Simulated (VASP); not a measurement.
Write the native input for VASP 6.6.1 that does the following.

- Task: single point
- Functional: HSE06
- Potentials or basis: VASP PAW PBE potentials, release 64 (In_d, Sb)
- Cutoff: 520 eV
- k mesh: 4 × 4 × 4
- Occupations: fermi-dirac, width 0.05 eV
- Spin: no spin polarisation
- Dipole correction: no
- Grid for exact exchange (PRECFOCK): Normal
- Further INCAR settings: ALGO = Normal; EDIFF = 1e-06; NBANDS = 16
- Share of exact exchange: 0.25
- Screening parameter: 0.2079 1/Å

The system is InSb (zinc blende type).

```
In Sb
1.0
     0.00000    3.29772    3.29772
     3.29772    0.00000    3.29772
     3.29772    3.29772    0.00000
In Sb
1 1
Direct
  0.00000 0.00000 0.00000
  0.25000 0.25000 0.25000
```

One way to write it, as run:

POSCAR

```
InSb
1.0
    0.0000000000      3.2977174494      3.2977174494
    3.2977174494      0.0000000000      3.2977174494
    3.2977174494      3.2977174494      0.0000000000
In Sb
1 1
Direct
    0.0000000000      0.0000000000      0.0000000000
    0.2500000000      0.2500000000      0.2500000000
```

INCAR.step1

```
PREC = Accurate ; ENCUT = 520
EDIFF = 1E-5 ; ISMEAR = -1
SIGMA = 0.05 ; LREAL = False
LASPH = True ; NELM = 100
ALGO = Normal ; ISIF = 2
LWAVE = True ; LCHARG = False
GGA = PE ; NBANDS = 16
```

INCAR.step2

```
PREC = Accurate ; ENCUT = 520
EDIFF = 1E-6 ; ISMEAR = -1
SIGMA = 0.05 ; LREAL = False
LASPH = True ; NELM = 100
ALGO = Normal ; ISIF = 2
LWAVE = False ; LCHARG = False
GGA = PE ; LHFCALC = True
HFSCREEN = 0.2079 ; PRECFOCK = Normal
ISTART = 1 ; NBANDS = 16
```

KPOINTS

```
Automatic mesh
0
Gamma
  4 4 4
```

Potentials or basis: VASP PAW PBE potentials, release 64 (In_d, Sb).

Run with:

```sh
$ cat potpaw_PBE.64/In_d/POTCAR potpaw_PBE.64/Sb/POTCAR > POTCAR
$ cp INCAR.step1 INCAR
$ mpirun -np 1 vasp_std > vasp.out
$ cp INCAR.step2 INCAR
$ mpirun -np 1 vasp_std > vasp.out
```

Results of the run:

```yaml
Pressure: -1.2 GPa
Band_gap_on_the_k_mesh: 0.20 eV
```

Caveat: the PAW data sets were made with another functional, which shifts forces and pressure a little; spin-orbit coupling is left out, which moves the levels of the heavy elements.

It took 20 min on 1 thread of Intel(R) Xeon(R) Platinum 8259CL CPU @ 2.50GHz (Skylake/Cascade Lake), on a shared host, peak memory 0.32 GiB.
